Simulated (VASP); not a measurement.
**C: single point with PBEsol+D3(BJ)**

The system is C, a sheet with vacuum.

```
C
1.0
     2.45856    0.00000    0.00000
    -1.22928    2.12917    0.00000
     0.00000    0.00000   23.80000
C
2
Cartesian
  0.0000 1.4194 7.0000
  1.2293 0.7097 7.0000
```

```
Program                : VASP 6.6.1
Task                   : single point
Functional             : PBEsol
Dispersion             : D3(BJ)
Potentials or basis    : VASP PAW PBE potentials, release 64 (C)
Cutoff                 : 520 eV
k mesh                 : 18 × 18 × 1
Occupations            : gaussian, width 0.03 eV
Spin                   : no spin polarisation
Dipole correction      : yes
Further INCAR settings : ALGO = Normal; EDIFF = 1e-06; NBANDS = 11; NELMDL = -8
```

The band gap on the k mesh is zero (filled and empty bands touch) and the dispersion energy per atom is -0.049 eV.

Levels at points of the mesh, in eV from the Fermi level:
```csv
k point,band 1,band 2,band 3,band 4,band 5,band 6,band 7,band 8
"(0.00, 0.00, 0.00)",-19.56,-7.71,-3.00,-3.00,3.38,4.15,4.38,4.98
"(0.50, 0.00, 0.00)",-14.24,-13.30,-6.43,-2.38,1.66,7.43,11.26,11.40
```

It took 94 s on 1 thread of Intel(R) Xeon(R) Processor (Emerald Rapids) (shared host), peak memory 0.24 GiB.
